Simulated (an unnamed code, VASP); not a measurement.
## Two plane-wave programs on Pb

File INCAR:

```
SYSTEM = Pb
PREC     = Accurate       ! precision mode
ENCUT    = 600            ! plane-wave cutoff, eV
EDIFF    = 1E-6           ! SCF threshold, eV
ISMEAR   = -1             ! smearing method
SIGMA    = 0.1            ! smearing width, eV
LREAL    = .False.        ! projectors in reciprocal space
LASPH    = .True.         ! aspherical terms in the spheres
NELM     = 60             ! most SCF steps
ALGO     = Normal         ! electronic algorithm
ISIF     = 3              ! what is computed and relaxed
LWAVE    = .False.        ! write WAVECAR
LCHARG   = .False.        ! write CHGCAR
GGA      = RE             ! functional
IBRION   = 2              ! ionic algorithm
NSW      = 80             ! ionic steps
EDIFFG   = -0.01          ! ionic threshold
```

KPOINTS

```
regular mesh
0
Gamma
  10 10 6
  0 0 0
```

Contents of POSCAR:

```
Pb
1.0
    3.5005272341      0.0000000000      0.0000000000
   -1.7502636171      3.0315455114      0.0000000000
    0.0000000000      0.0000000000      5.7163609733
Pb
2
Direct
    0.3333333333      0.6666666667      0.2500000000
    0.6666666667      0.3333333333      0.7500000000
```

Input for the unnamed code:

```yaml
crystal:
  lattice:
    - [3.5005272341, 0.0, 0.0]
    - [-1.7502636171, 3.0315455114, 0.0]
    - [0.0, 0.0, 5.7163609733]
  atoms:
    - { symbol: Pb, position: [0.3333333333, 0.6666666667, 0.25] }
    - { symbol: Pb, position: [0.6666666667, 0.3333333333, 0.75] }
hamiltonian:
  xc: revpbe
  pseudopotentials:
    kind: paw
    paw:
      Pb: "pseudopotentials/Pb.paw"
basis:
  ecutwfc: 420
  fft_grid_basis: typed
kpoints:
  mp_grid: { grid: [10, 10, 6], shift: [0, 0, 0] }
magnetization:
  spin_polarized: false
scf:
  occupations: { method: fermi_dirac, width: 0.1 }
relax:
  max_steps: 60
  f_tol: 0.01
  cell: {}
```

Alike in both runs: task relaxation of cell and atoms; functional revPBE; k mesh 10 × 10 × 6; occupations fermi-dirac, width 0.1 eV; no spin polarisation.

|  | VASP | unnamed code |
| --- | --- | --- |
| version | VASP 6.6.1 | unnamed code |
| potentials or method | VASP PAW PBE potentials, release 64 (Pb_d) | plane waves (420 eV) with PAW, scalar-relativistic |
| plane-wave cutoff (eV) | 600 | 420 |
| valence electrons in the cell | 28 | 28 |

VASP gave:

| Property | Result |
| --- | --- |
| relaxed volume (Å³/atom) | 32.78 |
| relaxed length of the cell vector where the two differ most in proportion (Å) | 5.879 |

Question: What did the unnamed code give for the same quantities?

Answer: Relaxed volume (Å³/atom): 32.81; relaxed length of the cell vector where the two differ most in proportion (Å): 5.884.

VASP's potentials were made for PBE, not for revPBE.

Neither program's run includes spin-orbit coupling.

Time and hardware:

|  | unnamed code | VASP |
| --- | --- | --- |
| wall time | 5.7 s | not given |
| run on | 2 threads | 1 core |
| processor | Intel Xeon Platinum 8488C (Sapphire Rapids) | Intel Xeon 6975P-C (Granite Rapids) |
| launch command | `dft run input.yaml --threads 2 --pin off --max-ram 5120MiB --backend cpu --events-out ev --progress --plain --runs-dir out` | `mpirun -np 1 vasp_std > vasp.out` |

Each time is that of a single run on a shared host, so it is rough. The unnamed code's time covers its whole relaxation, of 4 steps. The unnamed code was a development build. These times show the scale of the cost.
